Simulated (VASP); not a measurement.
# Al: single point with LDA

Al:

```
Al
1.0
    -0.02025    2.02481    2.02481
     2.02481   -0.02025    2.02481
     2.00456    2.00456    0.00000
Al
1
Cartesian
  0.0000 0.0000 0.0000
```

```json
{"Program": "VASP 6.6.1", "Task": "single point", "Functional": "LDA", "Potentials or basis": "VASP PAW LDA potentials, release 64 (Al)", "Cutoff": "500 eV", "k mesh": "15 × 15 × 15", "Occupations": "fermi-dirac, width 0.05 eV", "Spin": "no spin polarisation", "Dipole correction": "no", "Further INCAR settings": "ALGO = Normal; EDIFF = 1e-06; NBANDS = 8"}
```

* Pressure: -3.6 GPa
* Band gap on the k mesh: zero (an odd number of electrons rules out a gap without spin polarisation)

Stress tensor (GPa, compression positive):
```
-3.46  0.34  0.00
 0.34 -3.46  0.00
 0.00  0.00 -4.01
```

Levels at points of the mesh, in eV from the Fermi level:
```tsv
k point	band 1	band 2	band 3	band 4	band 5	band 6
(0.00, 0.00, 0.00)	-11.16	12.13	12.42	12.75	13.37	13.66
```

Wall time 32 s on 1 thread of Intel Xeon 8481C, on a shared host, peak memory 0.16 GiB.

Caveat: the cell stands under tension.
